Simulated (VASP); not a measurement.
# V (Im-3m) in VASP: further runs

V is run at these levels: LDA; tasks: single point, relaxation of cell and atoms.

All numbers are computed with VASP 6.6.1; they aren't measurements. Logs are shortened: lines on timing, memory, paths and dates and some standing lists are left out, and cuts for length are marked.

### 1 The cell of the first run

Symmetry: Im-3m, No. 229, cubic system. Conventional cell: a = 2.926 Å, b = 2.926 Å, c = 2.926 Å, α = 90.00°, β = 90.00°, γ = 90.00°. Within 3.3 Å of V (site symmetry m-3m) lie 14 V at 2.53 to 2.93 Å.

### 2 Single point, LDA

INCAR

```
PREC = Accurate
ENCUT = 500
EDIFF = 1E-6
ISMEAR = 0
SIGMA = 0.1
LREAL = F
LASPH = T
NELM = 120
ALGO = Normal
ISIF = 2
LWAVE = F
LCHARG = T
GGA = CA
LELF = T
LVHAR = T
NBANDS = 12
GGA_COMPAT = F
```

KPOINTS

```
Automatic mesh
0
Gamma
  20 20 20
```

POSCAR

```
V
1.0
   -1.4631808615      1.4631808615      1.4631808615
    1.4631808615     -1.4631808615      1.4631808615
    1.4631808615      1.4631808615     -1.4631808615
V
1
Direct
    0.0000000000      0.0000000000      0.0000000000
```

Potentials or basis: VASP PAW LDA potentials, release 64 (V_sv).

Launch:

```
$ cat potpaw_LDA.64/V_sv/POTCAR > POTCAR
$ mpirun -np 1 vasp_std > vasp.out
```

OUTCAR:

```text
PREC = Accurate
   ENCUT = 500
   EDIFF = 1E-6
   ISMEAR = 0
   LREAL = F
   LASPH = T
   NELM = 120
   ISIF = 2
   GGA = CA

 ion  position               nearest neighbor table
   1  0.000  0.000  0.000-

  LATTYP: Found a body centered cubic cell.
 ALAT       =     2.9263617230

  Lattice vectors:

 A1 = (  -1.4631808615,   1.4631808615,   1.4631808615)
 A2 = (   1.4631808615,  -1.4631808615,   1.4631808615)
 A3 = (   1.4631808615,   1.4631808615,  -1.4631808615)

Analysis of symmetry for initial positions (statically):
=====================================================================
 Subroutine PRICEL returns:
 Original cell was already a primitive cell.

 Routine SETGRP: Setting up the symmetry group for a
 body centered cubic supercell.

 Subroutine GETGRP returns: Found 48 space group operations
 (whereof 48 operations were pure point group operations)
 out of a pool of 48 trial point group operations.

The static configuration has the point symmetry O_h .

Analysis of symmetry for dynamics (positions and initial velocities):
=====================================================================
 Subroutine PRICEL returns:
 Original cell was already a primitive cell.

 Routine SETGRP: Setting up the symmetry group for a
 body centered cubic supercell.

 Subroutine GETGRP returns: Found 48 space group operations
 (whereof 48 operations were pure point group operations)
 out of a pool of 48 trial point group operations.

The dynamic configuration has the point symmetry O_h .

 Subroutine INISYM returns: Found 48 space group operations
 (whereof 48 operations are pure point group operations),
 and found     1 'primitive' translations

----------------------------------------------------------------------------------------

                                     Primitive cell

  volume of cell :      12.5301

  direct lattice vectors                    reciprocal lattice vectors
    -1.463180861  1.463180861  1.463180861     0.000000000  0.341721255  0.341721255
     1.463180861 -1.463180861  1.463180861     0.341721255  0.000000000  0.341721255
     1.463180861  1.463180861 -1.463180861     0.341721255  0.341721255  0.000000000

  length of vectors
     2.534303593  2.534303593  2.534303593     0.483266833  0.483266833  0.483266833

  position of ions in fractional coordinates (direct lattice)
     0.000000000  0.000000000  0.000000000

  ion indices of the primitive-cell ions
   primitive index   ion index
                 1           1

----------------------------------------------------------------------------------------

 KPOINTS: Automatic mesh

Automatic generation of k-mesh.
 Grid dimensions read from file:
 generate k-points for:   20   20   20

 Generating k-lattice:

  Cartesian coordinates                     Fractional coordinates (reciprocal lattice)
     0.000000000  0.017086063  0.017086063     0.050000000  0.000000000  0.000000000
     0.017086063  0.000000000  0.017086063     0.000000000  0.050000000  0.000000000
     0.017086063  0.017086063  0.000000000     0.000000000  0.000000000  0.050000000

  Length of vectors
     0.024163342  0.024163342  0.024163342

  Shift w.r.t. Gamma in fractional coordinates (k-lattice)
     0.000000000  0.000000000  0.000000000

 Subroutine IBZKPT returns following result:
 ===========================================

 Found    256 irreducible k-points:

 Following reciprocal coordinates:
            Coordinates               Weight
  0.000000  0.000000  0.000000      1.000000
  0.050000  0.000000  0.000000     12.000000
  0.100000  0.000000  0.000000     12.000000
  0.150000  0.000000  0.000000     12.000000
  0.200000  0.000000  0.000000     12.000000
  0.250000  0.000000  0.000000     12.000000
[... 16 lines left out ...]
  0.200000  0.100000  0.000000     48.000000
  0.250000  0.100000  0.000000     48.000000
 [... further k-points ...]
   k-points           NKPTS =    256   k-points in BZ     NKDIM =    256   number of bands    NBANDS=     12
   number of dos      NEDOS =    301   number of ions     NIONS =      1
   total plane-waves  NPLWV =   5832
   dimension x,y,z NGX =    18 NGY =   18 NGZ =   18
   dimension x,y,z NGXF=    36 NGYF=   36 NGZF=   36
   ions per type =               1
   NGX,Y,Z   is equivalent  to a cutoff of  11.81, 11.81, 11.81 a.u.
   NGXF,Y,Z  is equivalent  to a cutoff of  23.62, 23.62, 23.62 a.u.
 SYSTEM =  unknown system
   PREC   = accura    normal or accurate (medium, high low for compatibility)
   ISTART =      0    job   : 0-new  1-cont  2-samecut
   ICHARG =      2    charge: 1-file 2-atom 10-const
   ISPIN  =      1    spin polarized calculation?
   LNONCOLLINEAR =      F non collinear calculations
   LSORBIT =      F    spin-orbit coupling
   LASPH  =      T    aspherical Exc in radial PAW
   ENCUT  =  500.0 eV  36.75 Ry    6.06 a.u.   4.62  4.62  4.62*2*pi/ulx,y,z
   NELM   =    120;   NELMIN=  2; NELMDL= -5     # of ELM steps
   EDIFF  = 0.1E-05   stopping-criterion for ELM
   LREAL  =      F    real-space projection
   EDIFFG = 0.1E-04   stopping-criterion for IOM
   NSW    =      0    number of steps for IOM
   IBRION =     -1    ionic relax: 0-MD 1-quasi-New 2-CG
   NFREE  =      0    steps in history (QN), initial steepest desc. (CG)
   ISIF   =      2    stress and relaxation
   ISYM   =      2    0-nonsym 1-usesym 2-fastsym
   POTIM  = 0.5000    time-step for ionic-motion
   TEBEG  =    0.0;   TEEND  =   0.0 temperature during run
   PSTRESS=    0.0 pullay stress
   NELECT =      13.0000    total number of electrons
   NUPDOWN=      -1.0000    fix difference up-down
   EMIN   =  10.00;   EMAX   =-10.00  energy-range for DOS
   EFERMI =   0.00;   METHOD = LEGACY
   ISMEAR =     0;   SIGMA  =   0.10  broadening in eV -4-tet -1-fermi 0-gaus
   EFERMI_NEDOS =   21; number of points for ismear=-14 and -15
   IALGO  =     38    algorithm
   IMIX   =      4    mixing-type and parameters
     AMIX     =   0.40;   BMIX     =  1.00
     AMIX_MAG =   1.60;   BMIX_MAG =  1.00
  volume/ion in A,a.u.               =      12.53        84.56
  Fermi-wavevector in a.u.,A,eV,Ry     =   1.657313  3.131868 37.370949  2.746687
  Thomas-Fermi vector in A             =   2.745088
   LORBIT       =      0    0 simple, 1 ext, 2 COOP (PROOUT), +10 PAW based schemes
   GGA     = CA    functional components
   LHFCALC =     F    Hartree Fock is set to
   AEXX    =    0.0000 exact exchange contribution
   IVDW    =     0    specifies the selected vdW correction
   LEPSILON=     F    determine dielectric tensor
   LRPA    =     F    only Hartree local field effects (RPA)
 non-spin polarized calculation
 Gauss-broadening in eV      SIGMA  =   0.10
  energy-cutoff  :      500.00
  volume of cell :       12.53
 maximum number of plane-waves:       333
   NGX =  9   NGY =  9   NGZ =  9

 number of electron      13.0000013 magnetization

 Free energy of the ion-electron system (eV)
  ---------------------------------------------------
  ext. energy  EPLUGINS =         0.00000000
  ---------------------------------------------------
  free energy    TOTEN  =        -9.95314379 eV

  energy without entropy =       -9.94481858  energy(sigma->0) =       -9.94898118

 E-fermi :  10.4150     XC(G=0): -13.6292

 val. band max:       10.4017783398   @ k =  -0.3500   0.4500   0.1500
 cond. band min:      10.4163414353   @ k =   0.3000   0.1000   0.0000
 fundamental gap:      0.0145630955
 Fermi energy:        10.4150260337

 k-point     1 :       0.0000    0.0000    0.0000
  band No.  band energies     occupation
      1     -52.4743      2.00000
      2     -26.0412      2.00000
      3     -26.0412      2.00000
      4     -26.0412      2.00000
      5       3.7633      2.00000
      6      10.8123      0.00000
      7      10.8123      0.00000
      8      10.8123      0.00000
      9      12.9977      0.00000
     10      12.9977      0.00000
     11      31.5215      0.00000
     12      31.5215      0.00000

 k-point     2 :       0.0500    0.0000    0.0000
  band No.  band energies     occupation
      1     -52.4676      2.00000
      2     -26.0711      2.00000
      3     -26.0501      2.00000
      4     -26.0414      2.00000
      5       3.8721      2.00000
      6      10.7639      0.00000
      7      10.8030      0.00000
      8      10.8925      0.00000
      9      12.9399      0.00000
     10      13.0006      0.00000
     11      31.3812      0.00000
     12      31.5209      0.00000

 k-point     3 :       0.1000    0.0000    0.0000
  band No.  band energies     occupation
      1     -52.4484      2.00000
      2     -26.1575      2.00000
      3     -26.0761      2.00000
      4     -26.0422      2.00000
      5       4.1903      2.00000
      6      10.6259      0.00286
      7      10.7625      0.00000
      8      11.1293      0.00000
      9      12.7999      0.00000
     10      13.0109      0.00000
     11      30.9360      0.00000
     12      31.4539      0.00000
[... 286 lines left out ...]
 k-point    23 :       0.2000    0.1000    0.0000
  band No.  band energies     occupation
      1     -52.3242      2.00000
      2     -26.6694      2.00000
      3     -26.2268      2.00000
      4     -26.0835      2.00000
      5       6.2631      2.00000
      6       9.8904      2.00000
      7      10.1290      1.99995
      8      12.4806      0.00000
      9      12.9503      0.00000
     10      13.2788      0.00000
     11      27.5860      0.00000
     12      29.1314      0.00000

 k-point    24 :       0.2500    0.1000    0.0000
  band No.  band energies     occupation
      1     -52.2834      2.00000
      2     -26.8254      2.00000
      3     -26.2904      2.00000
      4     -26.0869      2.00000
      5       6.8394      2.00000
      6       9.6414      2.00000
      7      10.1336      1.99993
      8      12.5941      0.00000
      9      13.3302      0.00000
     10      13.6680      0.00000
     11      26.0244      0.00000
     12      28.3299      0.00000

 [... further k-points ...]

------------------------ aborting loop because EDIFF is reached ----------------------------------------

  FORCE on cell =-STRESS in cart. coord.  units (eV):
  Direction    XX          YY          ZZ          XY          YZ          ZX
  --------------------------------------------------------------------------------------
  -------------------------------------------------------------------------------------
  Total        0.0296789      0.0296789      0.0296789      0.0000000      0.0000000     -0.0000000
  in kB        3.7949406      3.7949406      3.7949406      0.0000000      0.0000000     -0.0000000
  external PRESSURE =       3.7949406 kB  Pullay stress =       0.0000000 kB

 VOLUME and BASIS-vectors are now :
 -----------------------------------------------------------------------------
  energy-cutoff  :      500.00
  volume of cell :       12.53
      direct lattice vectors                 reciprocal lattice vectors
    -1.463180861  1.463180861  1.463180861     0.000000000  0.341721255  0.341721255
     1.463180861 -1.463180861  1.463180861     0.341721255  0.000000000  0.341721255
     1.463180861  1.463180861 -1.463180861     0.341721255  0.341721255  0.000000000

 POSITION                                       TOTAL-FORCE (eV/Angst)
 -----------------------------------------------------------------------------------
      0.00000      0.00000      0.00000         0.000000      0.000000     -0.000000
 -----------------------------------------------------------------------------------
    total drift:                                0.000000     -0.000000      0.000000

  FREE ENERGIE OF THE ION-ELECTRON SYSTEM (eV)
  ---------------------------------------------------
  free  energy   TOTEN  =        -9.9531437859 eV

  energy  without entropy=       -9.9448185832  energy(sigma->0) =       -9.94898118
```

Wall time 32 s (1 thread of Intel Xeon 8481C, shared host); peak memory 0.14 GiB.

What came out:

```yaml
Free_energy: -9.9531 eV
Pressure: 0.4 GPa
Band_gap_on_the_k_mesh: zero (an odd number of electrons rules out a gap without spin polarisation)
```

### 3 Relaxation of cell and atoms, LDA

This run uses another cell than the first one, of 13.46 Å³/atom.

INCAR

```
PREC = Accurate
ENCUT = 500
EDIFF = 1E-7
ISMEAR = 0
SIGMA = 0.1
LREAL = F
LASPH = T
NELM = 120
ALGO = Normal
ISIF = 3
LWAVE = F
LCHARG = F
IBRION = 2
NSW = 70
EDIFFG = -0.005
GGA_COMPAT = F
NELMIN = 4
```

KPOINTS is that of step 2.

POSCAR

```
V
1.0
   -1.4986106527      1.4986106527      1.4986106527
    1.4986106527     -1.4986106527      1.4986106527
    1.4986106527      1.4986106527     -1.4986106527
V
1
Direct
    0.0000000000      0.0000000000      0.0000000000
```

Potentials or basis: VASP PAW LDA potentials, release 64 (V_sv).

Launch:

```
$ cat potpaw_LDA.64/V_sv/POTCAR > POTCAR
$ mpirun -np 1 vasp_std > vasp.out
```

Wall time 58 s (1 thread of Intel Xeon (Emerald Rapids), shared host); peak memory 0.15 GiB.

It converged, with:

| Property | Result |
| --- | --- |
| Free energy | -9.9539 eV |
| Relaxed volume | 12.57 Å³/atom |
| Relaxed cell | a = 2.537 Å, b = 2.537 Å, c = 2.537 Å, α = 109.47°, β = 109.47°, γ = 109.47° |
| Space group after relaxing (to 0.1 Å) | Im-3m (No. 229) |
| Energy gained by relaxing | 38.0 meV/atom |
| Ionic steps | 4 |
| Pressure after relaxing | 0.0 GPa |
| Band gap on the k mesh | zero (an odd number of electrons rules out a gap without spin polarisation) |

The path:
| step | energy change (eV) | largest force (eV/Å) | pressure (GPa) | volume (Å³) |
| --- | --- | --- | --- | --- |
| 1 | 0.0000 | 0.0000 | -12.87 | 13.46 |
| 2 | 0.0347 | 0.0000 | 22.72 | 11.46 |
| 3 | -0.0379 | 0.0000 | -0.33 | 12.58 |
| 4 | -0.0380 | 0.0000 | -0.02 | 12.57 |

Final structure:
```yaml
crystal:
  lattice:
    - [-1.46456, 1.46456, 1.46456]
    - [1.46456, -1.46456, 1.46456]
    - [1.46456, 1.46456, -1.46456]
  atoms:
    - { symbol: V, position: [0.00000, 0.00000, 0.00000] }
```

Levels at points of the mesh, in eV from the Fermi level:
```csv
k point,band 2,band 3,band 4,band 5,band 6,band 7,band 8,band 9,band 10
"(0.00, 0.00, 0.00)",-36.46,-36.46,-36.46,-6.65,0.40,0.40,0.40,2.57,2.57
"(0.50, 0.00, 0.00)",-37.62,-36.82,-36.48,-3.42,-1.30,2.01,2.60,2.98,4.51
"(0.50, 0.50, 0.50)",-37.24,-37.24,-37.24,-3.35,-3.35,4.07,4.07,4.07,10.90
```

LDA usually gives volumes a few per cent too small. Zero-point motion and thermal expansion aren't in these numbers.
